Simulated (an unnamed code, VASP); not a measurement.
# One calculation of Li3GeN, two programs

```
Li Ge N
1.0
     1.84338    1.06427    5.34130
    -1.84338    1.06427    5.34130
     0.00000   -2.12855    5.34130
Li Ge N
3 1 1
Direct
  0.34866 0.34866 0.34866
  0.63244 0.63244 0.63244
  0.86745 0.86745 0.86745
  0.10644 0.10644 0.10644
  0.98700 0.98700 0.98700
```

Alike in both runs: task relaxation of cell and atoms; functional PBE; k mesh 12 × 12 × 12; occupations gaussian, width 0.1 eV; no spin polarisation.

```csv
,VASP,unnamed code
version,VASP 6.6.1,unnamed code
potentials or method,"VASP PAW PBE potentials, release 64 (Li_sv, Ge_d, N)","scalar-relativistic, plane waves, PAW"
plane-wave cutoff (eV),600,420
valence electrons in the cell,28,28
```

|  | VASP | unnamed code | unnamed code less VASP |
| --- | --- | --- | --- |
| gap on the k mesh at the Fermi level, each at its own relaxed structure (eV) | none | none | - |
| relaxed volume (Å³/atom) | 12.65 | 12.69 | +0.041 |
| relaxed length of the cell vector where the two differ most in proportion (Å) | 5.802 | 5.806 | +0.0044 |

A gap of «none» marks a metal or a gap that the smearing closes.

Noted on VASP's run: the cutoff is under 1.25 times that of the potentials, so the pressure is a little rough.

How long it took:

- unnamed code: 92 s of wall time on 1 thread of an Intel Xeon 6975P-C (Granite Rapids), started by `dft run input.yaml --threads 1 --pin off --max-ram 2560MiB --backend cpu --events-out ev --progress --plain --runs-dir out`.

Each run was timed once on a host shared with other jobs, which can slow it. The unnamed code's time covers its whole relaxation, of 8 steps. The unnamed code was a development build. These times show the scale of the cost.
